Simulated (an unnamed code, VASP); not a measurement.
AlGa2P3 in VASP and in the unnamed code

```
Al Ga P
1.0
     3.88478   -0.00054    0.00008
    -1.94286    3.36452    0.00004
     0.00043    0.00046   19.18278
Al Ga P
2 4 6
Direct
  0.66690 0.33334 0.83303
  0.33325 0.66690 0.33303
  0.66682 0.33357 0.16680
  0.66657 0.33297 0.50002
  0.33347 0.66694 0.00002
  0.33298 0.66626 0.66680
  0.66655 0.33360 0.29166
  0.66627 0.33293 0.62475
  0.66676 0.33360 0.95774
  0.33355 0.66691 0.12475
  0.33329 0.66633 0.45774
  0.33361 0.66665 0.79166
```

Change from the starting cell: cell x1, atoms moved at random (sigma 0.05 Å) and cell strained at random (1.5 %), then relaxed without symmetry.

Alike in both runs: functional PBE; k mesh 6 × 6 × 1; occupations gaussian, width 0.1 eV; no spin polarisation.

The unnamed code relaxed the structure, and its values are those at the end. VASP's run is a single point on that final structure, the one shown.

```csv
,VASP,unnamed code
version,VASP 6.6.1,unnamed code
potentials or method,"VASP PAW PBE potentials, release 64 (Al, Ga_d, P)","scalar-relativistic, plane waves, PAW"
plane-wave cutoff (eV),520,420
valence electrons in the cell,88,88
```

```csv
,VASP,unnamed code,unnamed code less VASP
gap on the k mesh at the Fermi level (eV),1.41,1.42,+0.002
least direct gap on the mesh (eV),1.53,1.54,+0.002
pressure (GPa),-0.1,0.0,+0.04
rms of the force components (eV/Å),0.003,0.003,0.0000
```

With one functional, cell and mesh, what is left measures potentials, basis and numerics.

Run times:

|  | VASP | unnamed code |
| --- | --- | --- |
| wall time | not given | 15 s |
| run on | 1 core | 4 threads |
| processor | AMD EPYC 7R13 (Zen 3) | AMD EPYC 9R45 (Zen 5) |
| launch command | `mpirun -np 1 vasp_std > vasp.out` | `dft run input.yaml --threads 4 --pin off --max-ram 8192MiB --backend cpu --events-out ev --progress --plain --runs-dir out` |

Each time is that of a single run on a host shared with other jobs, which can slow it. The unnamed code's time covers its whole relaxation, of 5 steps. The unnamed code was a development build. These times show the scale of the cost.
